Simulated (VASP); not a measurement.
# RaSi (Pm-3m) in VASP: a series of runs

The runs below take RaSi through single point, with PBEsol.

All numbers are computed with VASP 6.6.1; they aren't measurements. Logs are shortened: lines on timing, memory, paths and dates and some standing lists are left out, and cuts for length are marked.

## 1. The cell of the first run

Symmetry: Pm-3m, No. 221, cubic system. Conventional cell: a = 3.983 Å, b = 3.983 Å, c = 3.983 Å, α = 90.00°, β = 90.00°, γ = 90.00°. Ra (site symmetry m-3m) has 8 Si at 3.45 Å and 6 Ra at 3.98 Å within 4.5 Å. Si (site symmetry m-3m) has 8 Ra at 3.45 Å and 6 Si at 3.98 Å within 4.5 Å.

## 2. Single point, PBEsol (31.58 Å³/atom)

INCAR

```
SYSTEM = RaSi
ALGO = Normal
EDIFF = 1E-6
ENCUT = 500
GGA = PS
GGA_COMPAT = .FALSE.
ISIF = 2
ISMEAR = 0
LASPH = .TRUE.
LCHARG = .FALSE.
LREAL = .FALSE.
LWAVE = .FALSE.
NBANDS = 14
NELM = 120
PREC = Accurate
SIGMA = 0.05
```

KPOINTS

```
k-points
0
G
  8 8 8
  0 0 0
```

POSCAR

```
RaSi
1.0
    3.9825793015      0.0000000000      0.0000000000
    0.0000000000      3.9825793015      0.0000000000
    0.0000000000      0.0000000000      3.9825793015
Ra Si
1 1
Direct
    0.0000000000      0.0000000000      0.0000000000
    0.5000000000      0.5000000000      0.5000000000
```

Potentials or basis: VASP PAW PBE potentials, release 64 (Ra_sv, Si).

Command:

```
$ cat potpaw_PBE.64/Ra_sv/POTCAR potpaw_PBE.64/Si/POTCAR > POTCAR
$ mpirun -np 1 vasp_std > vasp.out
```

OUTCAR:

```text
SYSTEM = RaSi
   EDIFF = 1E-6
   ENCUT = 500
   GGA = PS
   ISIF = 2
   ISMEAR = 0
   LASPH = .TRUE.
   LREAL = .FALSE.
   NELM = 120
   PREC = Accurate

 ion  position               nearest neighbor table
   1  0.000  0.000  0.000-
   2  0.500  0.500  0.500-

  LATTYP: Found a simple cubic cell.
 ALAT       =     3.9825793015

  Lattice vectors:

 A1 = (   3.9825793015,   0.0000000000,   0.0000000000)
 A2 = (   0.0000000000,   3.9825793015,   0.0000000000)
 A3 = (   0.0000000000,   0.0000000000,   3.9825793015)

Analysis of symmetry for initial positions (statically):
=====================================================================
 Subroutine PRICEL returns:
 Original cell was already a primitive cell.

 Routine SETGRP: Setting up the symmetry group for a
 simple cubic supercell.

 Subroutine GETGRP returns: Found 48 space group operations
 (whereof 48 operations were pure point group operations)
 out of a pool of 48 trial point group operations.

The static configuration has the point symmetry O_h .

Analysis of symmetry for dynamics (positions and initial velocities):
=====================================================================
 Subroutine PRICEL returns:
 Original cell was already a primitive cell.

 Routine SETGRP: Setting up the symmetry group for a
 simple cubic supercell.

 Subroutine GETGRP returns: Found 48 space group operations
 (whereof 48 operations were pure point group operations)
 out of a pool of 48 trial point group operations.

The dynamic configuration has the point symmetry O_h .

 Subroutine INISYM returns: Found 48 space group operations
 (whereof 48 operations are pure point group operations),
 and found     1 'primitive' translations

----------------------------------------------------------------------------------------

                                     Primitive cell

  volume of cell :      63.1674

  direct lattice vectors                    reciprocal lattice vectors
     3.982579301  0.000000000  0.000000000     0.251093556  0.000000000  0.000000000
     0.000000000  3.982579301  0.000000000     0.000000000  0.251093556  0.000000000
     0.000000000  0.000000000  3.982579301     0.000000000  0.000000000  0.251093556

  length of vectors
     3.982579301  3.982579301  3.982579301     0.251093556  0.251093556  0.251093556

  position of ions in fractional coordinates (direct lattice)
     0.000000000  0.000000000  0.000000000
     0.500000000  0.500000000  0.500000000

  ion indices of the primitive-cell ions
   primitive index   ion index
                 1           1
                 2           2

----------------------------------------------------------------------------------------

 KPOINTS: k-points

Automatic generation of k-mesh.
 Grid dimensions read from file:
 generate k-points for:    8    8    8

 Generating k-lattice:

  Cartesian coordinates                     Fractional coordinates (reciprocal lattice)
     0.031386695  0.000000000  0.000000000     0.125000000  0.000000000  0.000000000
     0.000000000  0.031386695  0.000000000     0.000000000  0.125000000  0.000000000
     0.000000000  0.000000000  0.031386695     0.000000000  0.000000000  0.125000000

  Length of vectors
     0.031386695  0.031386695  0.031386695

  Shift w.r.t. Gamma in fractional coordinates (k-lattice)
     0.000000000  0.000000000  0.000000000

 Subroutine IBZKPT returns following result:
 ===========================================

 Found     35 irreducible k-points:

 Following reciprocal coordinates:
            Coordinates               Weight
  0.000000  0.000000  0.000000      1.000000
  0.125000  0.000000  0.000000      6.000000
  0.250000  0.000000  0.000000      6.000000
  0.375000  0.000000  0.000000      6.000000
  0.500000  0.000000  0.000000      3.000000
  0.125000  0.125000  0.000000     12.000000
[... 16 lines left out ...]
  0.375000  0.375000  0.125000     24.000000
  0.500000  0.375000  0.125000     24.000000
 [... further k-points ...]
   k-points           NKPTS =     35   k-points in BZ     NKDIM =     35   number of bands    NBANDS=     14
   number of dos      NEDOS =    301   number of ions     NIONS =      2
   total plane-waves  NPLWV =  27000
   dimension x,y,z NGX =    30 NGY =   30 NGZ =   30
   dimension x,y,z NGXF=    60 NGYF=   60 NGZF=   60
   ions per type =               1   1
   NGX,Y,Z   is equivalent  to a cutoff of  12.52, 12.52, 12.52 a.u.
   NGXF,Y,Z  is equivalent  to a cutoff of  25.05, 25.05, 25.05 a.u.
 SYSTEM =  RaSi
   PREC   = accura    normal or accurate (medium, high low for compatibility)
   ISTART =      0    job   : 0-new  1-cont  2-samecut
   ICHARG =      2    charge: 1-file 2-atom 10-const
   ISPIN  =      1    spin polarized calculation?
   LNONCOLLINEAR =      F non collinear calculations
   LSORBIT =      F    spin-orbit coupling
   LASPH  =      T    aspherical Exc in radial PAW
   ENCUT  =  500.0 eV  36.75 Ry    6.06 a.u.   7.26  7.26  7.26*2*pi/ulx,y,z
   NELM   =    120;   NELMIN=  2; NELMDL= -5     # of ELM steps
   EDIFF  = 0.1E-05   stopping-criterion for ELM
   LREAL  =      F    real-space projection
   EDIFFG = 0.1E-04   stopping-criterion for IOM
   NSW    =      0    number of steps for IOM
   IBRION =     -1    ionic relax: 0-MD 1-quasi-New 2-CG
   NFREE  =      0    steps in history (QN), initial steepest desc. (CG)
   ISIF   =      2    stress and relaxation
   ISYM   =      2    0-nonsym 1-usesym 2-fastsym
   POTIM  = 0.5000    time-step for ionic-motion
   TEBEG  =    0.0;   TEEND  =   0.0 temperature during run
   PSTRESS=    0.0 pullay stress
   NELECT =      14.0000    total number of electrons
   NUPDOWN=      -1.0000    fix difference up-down
   EMIN   =  10.00;   EMAX   =-10.00  energy-range for DOS
   EFERMI =   0.00;   METHOD = LEGACY
   ISMEAR =     0;   SIGMA  =   0.05  broadening in eV -4-tet -1-fermi 0-gaus
   EFERMI_NEDOS =   21; number of points for ismear=-14 and -15
   IALGO  =     38    algorithm
   IMIX   =      4    mixing-type and parameters
     AMIX     =   0.40;   BMIX     =  1.00
     AMIX_MAG =   1.60;   BMIX_MAG =  1.00
  volume/ion in A,a.u.               =      31.58       213.14
  Fermi-wavevector in a.u.,A,eV,Ry     =   0.990725  1.872199 13.354606  0.981536
  Thomas-Fermi vector in A             =   2.122416
   LORBIT       =      0    0 simple, 1 ext, 2 COOP (PROOUT), +10 PAW based schemes
   GGA     = PS    functional components
   LHFCALC =     F    Hartree Fock is set to
   AEXX    =    0.0000 exact exchange contribution
   IVDW    =     0    specifies the selected vdW correction
   LEPSILON=     F    determine dielectric tensor
   LRPA    =     F    only Hartree local field effects (RPA)
 non-spin polarized calculation
 Gauss-broadening in eV      SIGMA  =   0.05
  energy-cutoff  :      500.00
  volume of cell :       63.17
 maximum number of plane-waves:      1628
 NGX is ok and might be reduce to    30
   NGX = 15   NGY = 15   NGZ = 15

 number of electron      14.0000001 magnetization

 Free energy of the ion-electron system (eV)
  ---------------------------------------------------
  ext. energy  EPLUGINS =         0.00000000
  ---------------------------------------------------
  free energy    TOTEN  =        -7.13194393 eV

  energy without entropy =       -7.12997766  energy(sigma->0) =       -7.13096079

 E-fermi :   4.9559     XC(G=0):  -9.6248

 val. band max:        4.9452599644   @ k =   0.5000   0.1250   0.0000
 cond. band min:       4.9783713755   @ k =   0.3750   0.2500   0.2500
 fundamental gap:      0.0331114111
 Fermi energy:         4.9558821563

 k-point     1 :       0.0000    0.0000    0.0000
  band No.  band energies     occupation
      1     -24.6499      2.00000
      2      -6.0882      2.00000
      3      -6.0882      2.00000
      4      -6.0882      2.00000
      5      -2.9005      2.00000
      6       5.3885      0.00000
      7       5.3885      0.00000
      8       6.2973      0.00000
      9       6.2973      0.00000
     10       6.2973      0.00000
     11       9.2961      0.00000
     12      11.1018      0.00000
     13      11.1018      0.00000
     14      11.1018      0.00000

 k-point     2 :       0.1250    0.0000    0.0000
  band No.  band energies     occupation
      1     -24.6411      2.00000
      2      -6.3683      2.00000
      3      -6.0660      2.00000
      4      -6.0660      2.00000
      5      -2.5995      2.00000
      6       4.8675      1.98754
      7       5.5062      0.00000
      8       6.1289      0.00000
      9       6.1289      0.00000
     10       6.5129      0.00000
     11      10.0680      0.00000
     12      10.9289      0.00000
     13      10.9289      0.00000
     14      11.1947      0.00000

 k-point     3 :       0.2500    0.0000    0.0000
  band No.  band energies     occupation
      1     -24.6198      2.00000
      2      -6.9145      2.00000
      3      -6.0115      2.00000
      4      -6.0115      2.00000
      5      -1.9369      2.00000
      6       3.5805      2.00000
      7       5.7368      0.00000
      8       5.7368      0.00000
      9       5.8468      0.00000
     10       7.7679      0.00000
     11      10.2911      0.00000
     12      10.9223      0.00000
     13      10.9223      0.00000
     14      11.2979      0.00000
[... 324 lines left out ...]
 k-point    23 :       0.3750    0.3750    0.1250
  band No.  band energies     occupation
      1     -24.5406      2.00000
      2      -7.0316      2.00000
      3      -6.9411      2.00000
      4      -6.0262      2.00000
      5      -1.4739      2.00000
      6       3.5087      2.00000
      7       4.1882      2.00000
      8       5.3826      0.00000
      9       7.0801      0.00000
     10       8.9735      0.00000
     11       8.9993      0.00000
     12      10.1365      0.00000
     13      11.1791      0.00000
     14      11.7970      0.00000

 k-point    24 :       0.5000    0.3750    0.1250
  band No.  band energies     occupation
      1     -24.5320      2.00000
      2      -7.1355      2.00000
      3      -6.9253      2.00000
      4      -6.0023      2.00000
      5      -1.5573      2.00000
      6       3.7455      2.00000
      7       3.9691      2.00000
      8       5.6049      0.00000
      9       6.6427      0.00000
     10       8.8213      0.00000
     11       8.9841      0.00000
     12      10.4309      0.00000
     13      11.3093      0.00000
     14      12.2592      0.00000

 [... further k-points ...]
[... 5 lines left out ...]
  --------------------------------------------------------------------------------------
  -------------------------------------------------------------------------------------
  Total        0.5625185      0.5625185      0.5625185     -0.0000000     -0.0000000     -0.0000000
  in kB       14.2677050     14.2677050     14.2677050     -0.0000000     -0.0000000     -0.0000000
  external PRESSURE =      14.2677050 kB  Pullay stress =       0.0000000 kB

 VOLUME and BASIS-vectors are now :
 -----------------------------------------------------------------------------
  energy-cutoff  :      500.00
  volume of cell :       63.17
      direct lattice vectors                 reciprocal lattice vectors
     3.982579301  0.000000000  0.000000000     0.251093556  0.000000000  0.000000000
     0.000000000  3.982579301  0.000000000     0.000000000  0.251093556  0.000000000
     0.000000000  0.000000000  3.982579301     0.000000000  0.000000000  0.251093556

 POSITION                                       TOTAL-FORCE (eV/Angst)
 -----------------------------------------------------------------------------------
      0.00000      0.00000      0.00000         0.000000      0.000000      0.000000
      1.99129      1.99129      1.99129         0.000000      0.000000      0.000000
 -----------------------------------------------------------------------------------
    total drift:                               -0.000000     -0.000000     -0.000000

  FREE ENERGIE OF THE ION-ELECTRON SYSTEM (eV)
  ---------------------------------------------------
  free  energy   TOTEN  =        -7.1319439279 eV

  energy  without entropy=       -7.1299776560  energy(sigma->0) =       -7.13096079
```

Wall time 22 s (1 thread of Intel Xeon Platinum 8259CL at 2.50GHz (Skylake/Cascade Lake), shared host); peak memory 0.2 GiB.

What came out:

```
Free energy            : -7.1319 eV
Pressure               : 1.4 GPa
Band gap on the k mesh : zero (bands 7 and 8 overlap by 3.35 eV)
```

Levels at points of the mesh, in eV from the Fermi level:
| k point | band 5 | band 6 | band 7 | band 8 | band 9 | band 10 |
| --- | --- | --- | --- | --- | --- | --- |
| (0.00, 0.00, 0.00) | -7.86 | 0.43 | 0.43 | 1.34 | 1.34 | 1.34 |
| (0.50, 0.00, 0.00) | -5.78 | -3.13 | 0.27 | 0.27 | 1.72 | 3.61 |
| (0.50, 0.50, 0.00) | -6.75 | -0.47 | -0.47 | 0.80 | 1.44 | 3.47 |
| (0.50, 0.50, 0.50) | -5.73 | -2.57 | -2.57 | -2.57 | 6.29 | 6.29 |

Caveat: the PAW data sets were made with another functional, which shifts forces and pressure a little; spin-orbit coupling is left out, which moves the levels of the heavy elements.

## 3. Single point, PBEsol (32.24 Å³/atom)

This run uses another cell than the first one, of 32.24 Å³/atom.

INCAR

```
SYSTEM = RaSi
PREC     = Accurate       ! precision mode
ENCUT    = 500            ! plane-wave cutoff, eV
EDIFF    = 1E-6           ! SCF threshold, eV
ISMEAR   = 0              ! smearing method
SIGMA    = 0.05           ! smearing width, eV
LREAL    = .False.        ! projectors in reciprocal space
LASPH    = .True.         ! aspherical terms in the spheres
NELM     = 120            ! most SCF steps
ALGO     = Normal         ! electronic algorithm
ISIF     = 2              ! what is computed and relaxed
LWAVE    = .False.        ! write WAVECAR
LCHARG   = .False.        ! write CHGCAR
GGA      = PS             ! functional
NBANDS   = 14             ! bands
GGA_COMPAT= .False.
```

KPOINTS

```
regular mesh
0
Gamma
  8 8 8
  0 0 0
```

POSCAR

```
RaSi
1.0
    4.0100462336      0.0000000000      0.0000000000
    0.0000000000      4.0100462336      0.0000000000
    0.0000000000      0.0000000000      4.0100462336
Ra Si
1 1
Direct
    0.0000000000      0.0000000000      0.0000000000
    0.5000000000      0.5000000000      0.5000000000
```

Potentials or basis: VASP PAW PBE potentials, release 64 (Ra_sv, Si).

Command:

```
$ cat potpaw_PBE.64/Ra_sv/POTCAR potpaw_PBE.64/Si/POTCAR > POTCAR
$ mpirun -np 1 vasp_std > vasp.out
```

Run time: 22 s. Hardware: 1 thread of Intel Xeon Platinum 8259CL at 2.50GHz (Skylake/Cascade Lake), shared host; peak memory 0.2 GiB.

Results (log left out):

```
Free energy            : -7.1407 eV
Pressure               : 0.7 GPa
Band gap on the k mesh : zero (bands 7 and 8 overlap by 3.27 eV)
```

Levels at points of the mesh, in eV from the Fermi level:
| k point | band 4 | band 5 | band 6 | band 7 | band 8 | band 9 | band 10 | band 11 |
| --- | --- | --- | --- | --- | --- | --- | --- | --- |
| (0.00, 0.00, 0.00) | -11.07 | -7.80 | 0.48 | 0.48 | 1.31 | 1.31 | 1.31 | 4.16 |
| (0.50, 0.00, 0.00) | -10.93 | -5.81 | -3.08 | 0.28 | 0.28 | 1.73 | 3.65 | 6.29 |
| (0.50, 0.50, 0.00) | -10.81 | -6.70 | -0.49 | -0.49 | 0.80 | 1.43 | 3.47 | 3.47 |
| (0.50, 0.50, 0.50) | -11.81 | -5.73 | -2.49 | -2.49 | -2.49 | 6.17 | 6.17 | 6.17 |

Caveat: the PAW data sets were made with another functional, which shifts forces and pressure a little; spin-orbit coupling is left out, which moves the levels of the heavy elements.

The gap in the log of VASP goes by the Fermi energy; the results here count the filled bands.